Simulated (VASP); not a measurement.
Set up this calculation in VASP 6.6.1, as the native input.

```yaml
Task: relaxation of cell and atoms
Functional: PBE
Potentials_or_basis: VASP PAW PBE potentials, release 64 (Hg, Te, F)
Cutoff: 600 eV
k_mesh: 3 × 3 × 3
Occupations: gaussian, width 0.15 eV
Spin: no spin polarisation
Dipole_correction: no
Further_INCAR_settings: ALGO = Normal; EDIFF = 1e-07; IBRION = 2; EDIFFG = -0.08; NSW = 36; ISIF = 3
```

The structure of Hg2TeF2 lies in POSCAR:

```
Hg2TeF2
1.0
    3.1885861800     -4.5171093200      0.0000000000
    3.1885861800      4.5171093200      0.0000000000
    0.0000000000      0.0000000000      4.2249129100
Hg Te F
2 1 2
Direct
    0.0000000000      0.5000000000      0.5000000000
    0.5000000000      0.0000000000      0.5000000000
    0.5000000000      0.5000000000      0.0000000000
    0.5000000000      0.5000000000      0.3225171600
    0.5000000000      0.5000000000      0.6774828400
```

The cell was generated, and may not be a known phase.

One way to write it, as run:

INCAR

```
SYSTEM = Hg2TeF2
  PREC = Accurate
  ENCUT = 600
  EDIFF = 1E-7
  ISMEAR = 0
  SIGMA = 0.15
  LREAL = .FALSE.
  LASPH = .TRUE.
  NELM = 120
  ALGO = Normal
  ISIF = 3
  LWAVE = .FALSE.
  LCHARG = .FALSE.
  GGA = PE
  IBRION = 2
  NSW = 36
  EDIFFG = -0.08
  GGA_COMPAT = .FALSE.
  NELMIN = 4
```

KPOINTS

```
regular mesh
0
G
  3 3 3
  0 0 0
```

Potentials or basis: VASP PAW PBE potentials, release 64 (Hg, Te, F).

Command:

```sh
$ cat potpaw_PBE.64/Hg/POTCAR potpaw_PBE.64/Te/POTCAR potpaw_PBE.64/F/POTCAR > POTCAR
$ mpirun -np 1 vasp_std > vasp.out
```

Results of the run:

```json
{
  "Relaxed volume": "32.34 Å³/atom",
  "Relaxed cell": "a = 5.499 Å, b = 5.499 Å, c = 6.242 Å, α = 90.00°, β = 90.00°, γ = 121.07°",
  "Space group after relaxing (to 0.1 Å)": "Cmmm (No. 65)",
  "Pressure after relaxing": "0.2 GPa",
  "Largest force after relaxing": "0.052 eV/Å",
  "Band gap on the k mesh": "zero (bands 22 and 23 overlap by 0.42 eV)"
}
```

Caveat: the k points lie up to 0.44 Å⁻¹ apart in the final cell; the volume moved by over 15 % at a fixed basis, so the end points are rough; spin-orbit coupling is left out, which moves the levels of the heavy elements; the relaxation stopped at a loose force limit of 0.08 eV/Å, so its end isn't a converged minimum.

Wall time 13 min on 1 thread of Intel(R) Xeon(R) Processor (Emerald Rapids), on a shared host, peak memory 0.31 GiB.
